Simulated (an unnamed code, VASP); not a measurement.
## Sc3Al: VASP beside the unnamed code

```
Sc Al
1.0
     2.92775    0.00000    0.00000
     0.00000    2.92775    0.00000
     0.00000    0.00000    8.28093
Sc Al
3 1
Direct
  0.00000 0.00000 0.00000
  0.50000 0.50000 0.25000
  0.50000 0.50000 0.75000
  0.00000 0.00000 0.50000
```

Alike in both runs: task single point; functional PBE; k mesh 6 × 6 × 2; occupations gaussian, width 0.1 eV; no spin polarisation.

|  | VASP | unnamed code |
| --- | --- | --- |
| version | VASP 6.6.1 | unnamed code |
| potentials or method | VASP PAW PBE potentials, release 64 (Sc_sv, Al) | scalar-relativistic, plane waves, PAW |
| plane-wave cutoff (eV) | 520 | 420 |
| valence electrons in the cell | 36 | 36 |

|  | VASP | unnamed code | unnamed code less VASP |
| --- | --- | --- | --- |
| gap on the k mesh at the Fermi level (eV) | none | none | - |
| pressure (GPa) | 19.5 | 19.4 | -0.13 |
| traceless stress, the component that is largest in VASP (GPa) | -1.46 | -1.47 | -0.005 |
| rms of the force components (eV/Å) | 0.552 | 0.551 | -0.0018 |

Atom by atom the forces differ by 0.002 eV/Å (rms over components). A gap of «none» marks a metal or a gap that the smearing closes.

The k mesh is coarse, so the values compare programs but aren't converged.

Run times:

- unnamed code: 1.4 s of wall time on 1 thread of an AMD EPYC 7R43 (Zen 3), started by `dft run input.yaml --threads 1 --pin off --max-ram 2560MiB --backend cpu --events-out ev --progress --plain --runs-dir out`.

Each run was timed once on a shared host, so it is rough. A time includes anything else that the run computed. The unnamed code was a development build. These times show the scale of the cost.
